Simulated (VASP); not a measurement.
# MgTl (Pm-3m) in VASP: a series of runs, part 2 of 2

VASP 6.6.1. The steps go on from the part before.

## Step 4: Vibrations by perturbation theory, LDA

This run uses another cell than the first one, of 22.74 Å³/atom.

The input, INCAR:

```
PREC = Accurate
ENCUT = 520
EDIFF = 1E-8
ISMEAR = -1
SIGMA = 0.15
LREAL = False
LASPH = True
NELM = 80
ALGO = Normal
ISIF = 2
LWAVE = False
LCHARG = True
GGA = CA
NBANDS = 14
IBRION = 8
NSW = 1
```

The input, KPOINTS:

```
Automatic mesh
0
Gamma
  12 12 12
```

The input, POSCAR:

```
MgTl
1.0
    3.5696952060      0.0000000000      0.0000000000
    0.0000000000      3.5696952060      0.0000000000
    0.0000000000      0.0000000000      3.5696952060
Mg Tl
1 1
Direct
    0.0000000000      0.0000000000      0.0000000000
    0.5000000000      0.5000000000      0.5000000000
```

Potentials or basis: VASP PAW LDA potentials, release 64 (Mg, Tl_d).

The run is started by

```console
$ cat potpaw_LDA.64/Mg/POTCAR potpaw_LDA.64/Tl_d/POTCAR > POTCAR
$ mpirun -np 1 vasp_std > vasp.out
```

OUTCAR:

```text
PREC = Accurate
   ENCUT = 520
   EDIFF = 1E-8
   ISMEAR = -1
   LREAL = False
   LASPH = True
   NELM = 80
   ISIF = 2
   GGA = CA
   IBRION = 8
   NSW = 1

 ion  position               nearest neighbor table
   1  0.000  0.000  0.000-   2 3.09   2 3.09   2 3.09   2 3.09   2 3.09   2 3.09   2 3.09   2 3.09

   2  0.500  0.500  0.500-   1 3.09   1 3.09   1 3.09   1 3.09   1 3.09   1 3.09   1 3.09   1 3.09

  LATTYP: Found a simple cubic cell.
 ALAT       =     3.5696952060

  Lattice vectors:

 A1 = (   3.5696952060,   0.0000000000,   0.0000000000)
 A2 = (   0.0000000000,   3.5696952060,   0.0000000000)
 A3 = (   0.0000000000,   0.0000000000,   3.5696952060)

Analysis of symmetry for initial positions (statically):
=====================================================================
 Subroutine PRICEL returns:
 Original cell was already a primitive cell.

 Routine SETGRP: Setting up the symmetry group for a
 simple cubic supercell.

 Subroutine GETGRP returns: Found 48 space group operations
 (whereof 48 operations were pure point group operations)
 out of a pool of 48 trial point group operations.

The static configuration has the point symmetry O_h .

Analysis of symmetry for dynamics (positions and initial velocities):
=====================================================================
 Subroutine PRICEL returns:
 Original cell was already a primitive cell.

 Routine SETGRP: Setting up the symmetry group for a
 simple cubic supercell.

 Subroutine GETGRP returns: Found 48 space group operations
 (whereof 48 operations were pure point group operations)
 out of a pool of 48 trial point group operations.

The dynamic configuration has the point symmetry O_h .

 Subroutine INISYM returns: Found 48 space group operations
 (whereof 48 operations are pure point group operations),
 and found     1 'primitive' translations

----------------------------------------------------------------------------------------

                                     Primitive cell

  volume of cell :      45.4876

  direct lattice vectors                    reciprocal lattice vectors
     3.569695206  0.000000000  0.000000000     0.280135962  0.000000000  0.000000000
     0.000000000  3.569695206  0.000000000     0.000000000  0.280135962  0.000000000
     0.000000000  0.000000000  3.569695206     0.000000000  0.000000000  0.280135962

  length of vectors
     3.569695206  3.569695206  3.569695206     0.280135962  0.280135962  0.280135962

  position of ions in fractional coordinates (direct lattice)
     0.000000000  0.000000000  0.000000000
     0.500000000  0.500000000  0.500000000

  ion indices of the primitive-cell ions
   primitive index   ion index
                 1           1
                 2           2

----------------------------------------------------------------------------------------

 KPOINTS: Automatic mesh

[... 133 lines left out ...]
      8       8.3253      0.00000
      9       8.3253      0.00000
     10       9.6746      0.00000
     11      11.3212      0.00000
     12      11.3212      0.00000
     13      20.0148      0.00000
     14      20.0148      0.00000
[... 377 lines left out ...]
      1      -5.9686      2.00000
      2      -5.8862      2.00000
      3      -5.7514      2.00000
      4      -5.7211      2.00000
      5      -5.5226      2.00000
      6      -0.8649      2.00000
      7       2.7081      2.00000
      8       4.4580      1.99985
      9       7.5977      0.00002
     10      11.9105      0.00000
     11      13.5123      0.00000
     12      14.2445      0.00000
     13      14.9524      0.00000
     14      16.8666      0.00000

 [... further k-points ...]
[... 5 lines left out ...]
  --------------------------------------------------------------------------------------
  -------------------------------------------------------------------------------------
  Total       -0.0762175     -0.0762175     -0.0762175      0.0000000      0.0000000      0.0000000
  in kB       -2.6845533     -2.6845533     -2.6845533      0.0000000      0.0000000      0.0000000
  external PRESSURE =      -2.6845533 kB  Pullay stress =       0.0000000 kB

 VOLUME and BASIS-vectors are now :
 -----------------------------------------------------------------------------
  energy-cutoff  :      520.00
  volume of cell :       45.49
      direct lattice vectors                 reciprocal lattice vectors
     3.569695206  0.000000000  0.000000000     0.280135962  0.000000000  0.000000000
     0.000000000  3.569695206  0.000000000     0.000000000  0.280135962  0.000000000
     0.000000000  0.000000000  3.569695206     0.000000000  0.000000000  0.280135962

 POSITION                                       TOTAL-FORCE (eV/Angst)
 -----------------------------------------------------------------------------------
      0.00000      0.00000      0.00000         0.000000      0.000000      0.000000
      1.78485      1.78485      1.78485         0.000000      0.000000      0.000000
 -----------------------------------------------------------------------------------
    total drift:                                0.000000      0.000000      0.000000

  FREE ENERGIE OF THE ION-ELECTRON SYSTEM (eV)
  ---------------------------------------------------
  free  energy   TOTEN  =        -5.0938406195 eV

  energy  without entropy=       -5.0383537571  energy(sigma->0) =       -5.06609719

[... ionic steps 2 to 3 ...]

--------------------------------------- Ionic step        4  -------------------------------------------

------------------------ aborting loop because EDIFF is reached ----------------------------------------

[... ionic steps 5 to 6 ...]

--------------------------------------- Ionic step        7  -------------------------------------------

 Free energy of the ion-electron system (eV)
  ---------------------------------------------------
  ---------------------------------------------------
  free energy    TOTEN  =        -0.33473579 eV

  energy without entropy =       -0.33473579

------------------------ aborting loop because EDIFF is reached ----------------------------------------

 INTERNAL STRAIN TENSOR  FOR ION    2  DIRECTION 1   (eV/Angst):
 -----------------------------------------------------------------------------
    -0.02855 -0.00000 -0.00000
     0.00000  0.02004 -0.00000
     0.00000 -0.00000  0.02004

 INTERNAL STRAIN TENSOR FOR ION    2 for displacements in x,y,z  (eV/Angst):
          X           Y           Z          XY          YZ          ZX
  --------------------------------------------------------------------------------
  x     0.00000     0.00000     0.00000     0.00000     0.00000     0.00000
  y     0.00000     0.00000     0.00000     0.00000     0.00000     0.00000
  z     0.00000     0.00000     0.00000     0.00000     0.00000     0.00000

 SECOND DERIVATIVES (NOT SYMMETRIZED)
 ------------------------------------
               1X          1Y          1Z          2X          2Y          2Z
  1X    -1.861953   -0.000000    0.000000    1.861953    0.000000   -0.000000
  1Y    -0.000000   -1.861953    0.000000    0.000000    1.861953   -0.000000
  1Z     0.000000    0.000000   -1.861953   -0.000000   -0.000000    1.861953
  2X     1.880345    0.000000   -0.000000   -1.880345   -0.000000    0.000000
  2Y     0.000000    1.880345    0.000000   -0.000000   -1.880345   -0.000000
  2Z     0.000000    0.000000    1.880345   -0.000000   -0.000000   -1.880345

 Eigenvectors and eigenvalues of the dynamical matrix
 ----------------------------------------------------

   1 f  =    4.579471 THz    28.773662 2PiTHz  152.754696 cm-1    18.939160 meV
             X         Y         Z           dx          dy          dz
      0.000000  0.000000  0.000000     0.944870    0.000000   -0.000000
      1.784848  1.784848  1.784848    -0.327446   -0.000000    0.000000
[... 21 lines left out ...]
   6 f/i=    0.006963 THz     0.043752 2PiTHz    0.232274 cm-1     0.028798 meV
             X         Y         Z           dx          dy          dz
      0.000000  0.000000  0.000000     0.254345    0.205367   -0.018799
      1.784848  1.784848  1.784848     0.733933    0.592604   -0.054247

--------------------------------------------------------------------------------------------------------

 ELASTIC MODULI CONTR FROM IONIC RELAXATION (kBar)
 Direction    XX          YY          ZZ          XY          YZ          ZX
 --------------------------------------------------------------------------------
 XX           0.0000      0.0000      0.0000      0.0000      0.0000      0.0000
 YY           0.0000      0.0000      0.0000      0.0000      0.0000      0.0000
 ZZ           0.0000      0.0000      0.0000      0.0000      0.0000      0.0000
 XY           0.0000      0.0000      0.0000      0.0000      0.0000      0.0000
 YZ           0.0000      0.0000      0.0000      0.0000      0.0000      0.0000
 ZX           0.0000      0.0000      0.0000      0.0000      0.0000      0.0000
 --------------------------------------------------------------------------------
```

Wall time 3.8 min (1 thread of Intel Xeon Platinum 8124M at 3.00GHz (Skylake/Cascade Lake), shared host); peak memory 0.38 GiB.

Results:

| Item | Value |
| --- | --- |
| Highest phonon frequency at Γ | 153 cm⁻¹ |

Phonon frequencies in cm⁻¹ (negative: imaginary):
| q point | frequencies |
| --- | --- |
| (0.000, 0.000, 0.000) | 0 0 0 153 153 153 |

Caveat: spin-orbit coupling is left out, which moves the levels of the heavy elements.

## Step 5: Elastic constants, LDA

The input, INCAR:

```
  ALGO = Fast
  EDIFF = 1E-8
  ENCUT = 600
  IBRION = 6
  ISIF = 3
  ISMEAR = -1
  LASPH = T
  LCHARG = F
  LREAL = F
  LWAVE = F
  NBANDS = 14
  NELM = 60
  NFREE = 2
  NSW = 1
  POTIM = 0.015
  PREC = Accurate
  SIGMA = 0.15
```

The input, KPOINTS:

```
k-points
0
Gamma
  12 12 12
```

The input, POSCAR:

```
MgTl
1.0
    3.3317471356      0.0000000000      0.0000000000
    0.0000000000      3.3317471356      0.0000000000
    0.0000000000      0.0000000000      3.3317471356
Mg Tl
1 1
Direct
    0.0000000000      0.0000000000      0.0000000000
    0.5000000000      0.5000000000      0.5000000000
```

The run is started by

```console
$ cat potpaw_LDA.64/Mg/POTCAR potpaw_LDA.64/Tl_d/POTCAR > POTCAR
$ mpirun -np 1 vasp_std > vasp.out
```

Wall time 30 min (1 thread of Intel Xeon Platinum 8124M at 3.00GHz (Skylake/Cascade Lake), shared host); peak memory 0.63 GiB.

It converged, with:

| Quantity | Value |
| --- | --- |
| Elastic constants C11, C12, C44 | 102, 114, 28 GPa |
| Voigt bulk modulus | 110 GPa |
| Highest phonon frequency at Γ | 222 cm⁻¹ |

Phonon frequencies in cm⁻¹ (negative: imaginary):
| q point | frequencies |
| --- | --- |
| (0.000, 0.000, 0.000) | 0 0 0 222 222 222 |

Elastic tensor in Voigt notation (GPa, in the Cartesian axes of the cell as first typed):
```
102 114 114   0   0   0
114 102 114   0   0   0
114 114 102   0   0   0
  0   0   0  28   0   0
  0   0   0   0  28   0
  0   0   0   0   0  28
```

Clamped-ion elastic tensor (GPa):
```
102 114 114   0   0   0
114 102 114   0   0   0
114 114 102   0   0   0
  0   0   0  28   0   0
  0   0   0   0  28   0
  0   0   0   0   0  28
```

Note on the elastic constants: the cell is under a pressure of 14.8 GPa, the mean of the first three numbers on the first "in kB" line of OUTCAR. That line isn't among those quoted here. By convention, VASP's IBRION = 6 tables give the curvature of the energy in logarithmic strain, while the moduli and stability follow from the slopes of stress against strain. In a stressed cell the two differ by the pressure in the nine constants of the upper-left block (C11, C12, …, C33). So 14.8 GPa was added to those nine, and the others, such as C44, are unchanged. That makes C11 102 GPa in place of 87, and the Voigt bulk modulus 110 GPa in place of 95.

Caveat: the cell is under stress, which shifts elastic constants; the elastic tensor has a negative eigenvalue, so either the cell is unstable as it stands or the mesh is too thin; spin-orbit coupling is left out, which moves the levels of the heavy elements.
